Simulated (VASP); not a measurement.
# Mg2CdO3 (Cmmm) in VASP: relaxation of cell and atoms with PBE

Aim: the relaxation of cell and atoms of Mg2CdO3 with PBE.

All numbers are computed with VASP 6.6.1; they aren't measurements. Logs are shortened: lines on timing, memory, paths and dates and some standing lists are left out, and cuts for length are marked.

## 1. The cell of the first run

It takes space group Cmmm (No. 65, orthorhombic). Conventional cell: a = 4.557 Å, b = 9.798 Å, c = 3.576 Å, α = 90.00°, β = 90.00°, γ = 90.00°. Mg (site symmetry m2m) has 5 O at 1.93 to 2.37 Å within 2.6 Å. Within 3.0 Å of Cd (site symmetry mmm) lie 6 O at 2.27 to 2.28 Å. O (site symmetry mmm) has 2 Cd at 2.28 Å and 4 Mg at 2.37 Å within 3.0 Å. Within 2.6 Å of O (site symmetry m2m) lie 3 Mg at 1.93 to 2.28 Å and 2 Cd at 2.27 Å.

The cell was generated, and may not be a known phase.

## 2. Relaxation of cell and atoms, PBE

INCAR

```
  PREC = Accurate
  ENCUT = 600
  EDIFF = 1E-7
  ISMEAR = 0
  SIGMA = 0.15
  LREAL = False
  LASPH = True
  NELM = 120
  ALGO = Normal
  ISIF = 3
  LWAVE = False
  LCHARG = False
  GGA = PE
  IBRION = 2
  NSW = 36
  EDIFFG = -0.08
  GGA_COMPAT = False
  NELMIN = 4
```

KPOINTS

```
Automatic mesh
0
Gamma
  3 3 3
```

POSCAR

```
Mg2CdO3
1.0
    2.2786693300     -4.8990110300      0.0000000000
    2.2786693300      4.8990110300      0.0000000000
    0.0000000000      0.0000000000      3.5762775900
Mg Cd O
2 1 3
Direct
    0.3405000000      0.6595000000      0.5000000000
    0.6595000000      0.3405000000      0.5000000000
    0.0000000000      0.0000000000      0.0000000000
    0.5000000000      0.5000000000      0.0000000000
    0.1431000100      0.8568999900      0.5000000000
    0.8568999900      0.1431000100      0.5000000000
```

Potentials or basis: VASP PAW PBE potentials, release 64 (Mg, Cd, O).

Launch:

```console
$ cat potpaw_PBE.64/Mg/POTCAR potpaw_PBE.64/Cd/POTCAR potpaw_PBE.64/O/POTCAR > POTCAR
$ mpirun -np 1 vasp_std > vasp.out
```

OUTCAR:

```text
PREC = Accurate
   ENCUT = 600
   EDIFF = 1E-7
   ISMEAR = 0
   LREAL = False
   LASPH = True
   NELM = 120
   ISIF = 3
   GGA = PE
   IBRION = 2
   NSW = 36
   EDIFFG = -0.08
   NELMIN = 4

 ion  position               nearest neighbor table
   1  0.340  0.660  0.500-   5 1.93   6 2.28   6 2.28   4 2.37   4 2.37   2 2.89   2 2.89   2 3.13
                             3 3.29   3 3.29   3 3.29   3 3.29
   2  0.660  0.340  0.500-   6 1.93   5 2.28   5 2.28   4 2.37   4 2.37   1 2.89   1 2.89   1 3.13
                             3 3.29   3 3.29   3 3.29   3 3.29
   3  0.000  0.000  0.000-   5 2.27   6 2.27   5 2.27   6 2.27   4 2.28   4 2.28   1 3.29   1 3.29
                             2 3.29   2 3.29   2 3.29   1 3.29   1 3.29   2 3.29
   4  0.500  0.500  0.000-   3 2.28   3 2.28   1 2.37   1 2.37   2 2.37   2 2.37
   5  0.143  0.857  0.500-   1 1.93   3 2.27   3 2.27   2 2.28   2 2.28
   6  0.857  0.143  0.500-   2 1.93   3 2.27   3 2.27   1 2.28   1 2.28

  LATTYP: Found a base centered orthorhombic cell.
 ALAT       =     4.5573386600
 B/A-ratio  =     2.1499438139
 C/A-ratio  =     0.7847293907

  Lattice vectors:

 A1 = (   2.2786693300,  -4.8990110300,   0.0000000000)
 A2 = (   2.2786693300,   4.8990110300,   0.0000000000)
 A3 = (   0.0000000000,   0.0000000000,   3.5762775900)

Analysis of symmetry for initial positions (statically):
=====================================================================
 Subroutine PRICEL returns:
 Original cell was already a primitive cell.

 Routine SETGRP: Setting up the symmetry group for a
 base centered orthorhombic supercell.

 Subroutine GETGRP returns: Found  8 space group operations
 (whereof  8 operations were pure point group operations)
 out of a pool of  8 trial point group operations.

The static configuration has the point symmetry D_2h.

Analysis of symmetry for dynamics (positions and initial velocities):
=====================================================================
 Subroutine PRICEL returns:
 Original cell was already a primitive cell.

 Routine SETGRP: Setting up the symmetry group for a
 base centered orthorhombic supercell.

 Subroutine GETGRP returns: Found  8 space group operations
 (whereof  8 operations were pure point group operations)
 out of a pool of  8 trial point group operations.

The dynamic configuration has the point symmetry D_2h.

 Subroutine INISYM returns: Found  8 space group operations
 (whereof  8 operations are pure point group operations),
 and found     1 'primitive' translations

----------------------------------------------------------------------------------------

                                     Primitive cell

  volume of cell :      79.8456

  direct lattice vectors                    reciprocal lattice vectors
     2.278669330 -4.899011030  0.000000000     0.219426309 -0.102061415  0.000000000
     2.278669330  4.899011030  0.000000000     0.219426309  0.102061415  0.000000000
     0.000000000  0.000000000  3.576277590     0.000000000  0.000000000  0.279620352

  length of vectors
     5.403021653  5.403021653  3.576277590     0.242000904  0.242000904  0.279620352

  position of ions in fractional coordinates (direct lattice)
     0.340500000  0.659500000  0.500000000
     0.659500000  0.340500000  0.500000000
     0.000000000  0.000000000  0.000000000
     0.500000000  0.500000000  0.000000000
     0.143100010  0.856899990  0.500000000
     0.856899990  0.143100010  0.500000000

  ion indices of the primitive-cell ions
   primitive index   ion index
                 1           1
                 2           2
                 3           3
                 4           4
                 5           5
                 6           6

----------------------------------------------------------------------------------------

 KPOINTS: Automatic mesh

Automatic generation of k-mesh.
 Grid dimensions read from file:
 generate k-points for:    3    3    3

 Generating k-lattice:

  Cartesian coordinates                     Fractional coordinates (reciprocal lattice)
     0.073142103 -0.034020472  0.000000000     0.333333333  0.000000000  0.000000000
     0.073142103  0.034020472  0.000000000     0.000000000  0.333333333  0.000000000
     0.000000000  0.000000000  0.093206784     0.000000000  0.000000000  0.333333333

  Length of vectors
     0.080666968  0.080666968  0.093206784

  Shift w.r.t. Gamma in fractional coordinates (k-lattice)
     0.000000000  0.000000000  0.000000000

 Subroutine IBZKPT returns following result:
 ===========================================

 Found      8 irreducible k-points:

 Following reciprocal coordinates:
            Coordinates               Weight
  0.000000  0.000000  0.000000      1.000000
  0.333333 -0.000000  0.000000      4.000000
  0.333333  0.333333  0.000000      2.000000
 -0.333333  0.333333  0.000000      2.000000
  0.000000  0.000000  0.333333      2.000000
  0.333333 -0.000000  0.333333      8.000000
  0.333333  0.333333  0.333333      4.000000
 -0.333333  0.333333  0.333333      4.000000
   k-points           NKPTS =      8   k-points in BZ     NKDIM =      8   number of bands    NBANDS=     21
   number of dos      NEDOS =    301   number of ions     NIONS =      6
   total plane-waves  NPLWV =  69120
   dimension x,y,z NGX =    48 NGY =   48 NGZ =   30
   dimension x,y,z NGXF=    96 NGYF=   96 NGZF=   60
   ions per type =               2   1   3
   NGX,Y,Z   is equivalent  to a cutoff of  14.77, 14.77, 13.95 a.u.
   NGXF,Y,Z  is equivalent  to a cutoff of  29.54, 29.54, 27.89 a.u.
 SYSTEM =  unknown system
   PREC   = accura    normal or accurate (medium, high low for compatibility)
   ISTART =      0    job   : 0-new  1-cont  2-samecut
   ICHARG =      2    charge: 1-file 2-atom 10-const
   ISPIN  =      1    spin polarized calculation?
   LNONCOLLINEAR =      F non collinear calculations
   LSORBIT =      F    spin-orbit coupling
   LASPH  =      T    aspherical Exc in radial PAW
   ENCUT  =  600.0 eV  44.10 Ry    6.64 a.u.  10.79 10.79  7.14*2*pi/ulx,y,z
   NELM   =    120;   NELMIN=  4; NELMDL= -5     # of ELM steps
   EDIFF  = 0.1E-06   stopping-criterion for ELM
   LREAL  =      F    real-space projection
   EDIFFG = -.8E-01   stopping-criterion for IOM
   NSW    =     36    number of steps for IOM
   IBRION =      2    ionic relax: 0-MD 1-quasi-New 2-CG
   NFREE  =      1    steps in history (QN), initial steepest desc. (CG)
   ISIF   =      3    stress and relaxation
   ISYM   =      2    0-nonsym 1-usesym 2-fastsym
   POTIM  = 0.5000    time-step for ionic-motion
   TEBEG  =    0.0;   TEEND  =   0.0 temperature during run
   PSTRESS=    0.0 pullay stress
   NELECT =      34.0000    total number of electrons
   NUPDOWN=      -1.0000    fix difference up-down
   EMIN   =  10.00;   EMAX   =-10.00  energy-range for DOS
   EFERMI =   0.00;   METHOD = LEGACY
   ISMEAR =     0;   SIGMA  =   0.15  broadening in eV -4-tet -1-fermi 0-gaus
   EFERMI_NEDOS =   21; number of points for ismear=-14 and -15
   IALGO  =     38    algorithm
   IMIX   =      4    mixing-type and parameters
     AMIX     =   0.40;   BMIX     =  1.00
     AMIX_MAG =   1.60;   BMIX_MAG =  1.00
  volume/ion in A,a.u.               =      13.31        89.80
  Fermi-wavevector in a.u.,A,eV,Ry     =   1.231641  2.327464 20.639217  1.516940
  Thomas-Fermi vector in A             =   2.366443
   LORBIT       =      0    0 simple, 1 ext, 2 COOP (PROOUT), +10 PAW based schemes
   GGA     = PE    functional components
   LHFCALC =     F    Hartree Fock is set to
   AEXX    =    0.0000 exact exchange contribution
   IVDW    =     0    specifies the selected vdW correction
   LEPSILON=     F    determine dielectric tensor
   LRPA    =     F    only Hartree local field effects (RPA)
 conjugate gradient relaxation of ions
 non-spin polarized calculation
 Gauss-broadening in eV      SIGMA  =   0.15
  energy-cutoff  :      600.00
  volume of cell :       79.85
 maximum number of plane-waves:      2676
 NGX is ok and might be reduce to    48
   NGX = 21   NGY = 21   NGZ = 15

--------------------------------------- Ionic step        1  -------------------------------------------

 number of electron      33.9999999 magnetization

 Free energy of the ion-electron system (eV)
  ---------------------------------------------------
  ext. energy  EPLUGINS =         0.00000000
  ---------------------------------------------------
  free energy    TOTEN  =       -29.62031895 eV

  energy without entropy =      -29.62030583  energy(sigma->0) =      -29.62031239

------------------------ aborting loop because EDIFF is reached ----------------------------------------

  FORCE on cell =-STRESS in cart. coord.  units (eV):
  Direction    XX          YY          ZZ          XY          YZ          ZX
  --------------------------------------------------------------------------------------
  -------------------------------------------------------------------------------------
  Total       -3.2904046      0.3610670     -1.7382660     -0.0000000      0.0000000      0.0000000
  in kB      -66.0250822      7.2451513    -34.8799517     -0.0000000      0.0000000      0.0000000
  external PRESSURE =     -31.2199609 kB  Pullay stress =       0.0000000 kB
[... 185 lines left out ...]
  energy  without entropy=      -30.1285411286  energy(sigma->0) =      -30.12854119

--------------------------------------- Ionic step        6  -------------------------------------------

 number of electron      33.9999995 magnetization

 Free energy of the ion-electron system (eV)
  ---------------------------------------------------
  ext. energy  EPLUGINS =         0.00000000
  ---------------------------------------------------
  free energy    TOTEN  =       -30.14318870 eV

  energy without entropy =      -30.14318861  energy(sigma->0) =      -30.14318866

 E-fermi :   2.7720     XC(G=0): -10.2891

 val. band max:        2.2726447077   @ k =   0.0000   0.0000   0.0000
 cond. band min:       3.2713784312   @ k =   0.0000   0.0000   0.0000
 fundamental gap:      0.9987337235
 Fermi energy:         2.7720120616

 k-point     1 :       0.0000    0.0000    0.0000
  band No.  band energies     occupation
      1     -15.5132      2.00000
      2     -14.4438      2.00000
      3     -13.8310      2.00000
      4      -4.6017      2.00000
      5      -4.3249      2.00000
      6      -4.2648      2.00000
[... 214 lines left out ...]
  FREE ENERGIE OF THE ION-ELECTRON SYSTEM (eV)
  ---------------------------------------------------
  free  energy   TOTEN  =       -30.1431887039 eV

  energy  without entropy=      -30.1431886076  energy(sigma->0) =      -30.14318866

 reached required accuracy - stopping structural energy minimisation
```

Run time: 2.7 min. Hardware: 1 thread of Intel Xeon 8481C, shared host; peak memory 0.27 GiB.

What came out:

```
Free energy                           : -30.1432 eV
Relaxed volume                        : 12.59 Å³/atom
Relaxed cell                          : a = 5.486 Å, b = 5.486 Å, c = 3.402 Å, α = 90.00°, β = 90.00°, γ = 132.49°
Space group after relaxing (to 0.1 Å) : Cmmm (No. 65)
Energy gained by relaxing             : 87.1 meV/atom
Ionic steps                           : 6
Pressure after relaxing               : -0.4 GPa
Largest force after relaxing          : 0.029 eV/Å
Band gap on the k mesh                : 1.00 eV
```

Forces on the atoms (eV/Å):
```
Mg   0.000  0.029  0.000
Mg   0.000 -0.029  0.000
Cd   0.000  0.000  0.000
O    0.000  0.000  0.000
O    0.000  0.004  0.000
O    0.000 -0.004  0.000
```

Stress tensor (GPa, compression positive):
```
 0.00  0.00  0.00
 0.00 -0.47  0.00
 0.00  0.00 -0.67
```

Step by step:
```
step  energy change (eV)  largest force (eV/Å)  pressure (GPa)  volume (Å³)
   1              0.0000                1.5666           -3.12        79.85
   2             -0.4044                0.6635           -0.67        76.87
   3             -0.4773                0.1445            1.50        75.11
   4             -0.5077                0.1885           -1.10        76.28
   5             -0.5082                0.2144           -1.46        76.45
   6             -0.5229                0.0287           -0.38        75.51
```

Final structure:
```
Mg Cd O
1.0
     2.20996   -5.02153    0.00000
     2.20996    5.02153    0.00000
     0.00000    0.00000    3.40231
Mg Cd O
2 1 3
Direct
  0.35271 0.64729 0.50000
  0.64729 0.35271 0.50000
  0.00000 0.00000 0.00000
  0.50000 0.50000 0.00000
  0.15757 0.84243 0.50000
  0.84243 0.15757 0.50000
```

Caveat: the k points lie up to 0.62 Å⁻¹ apart in the final cell.
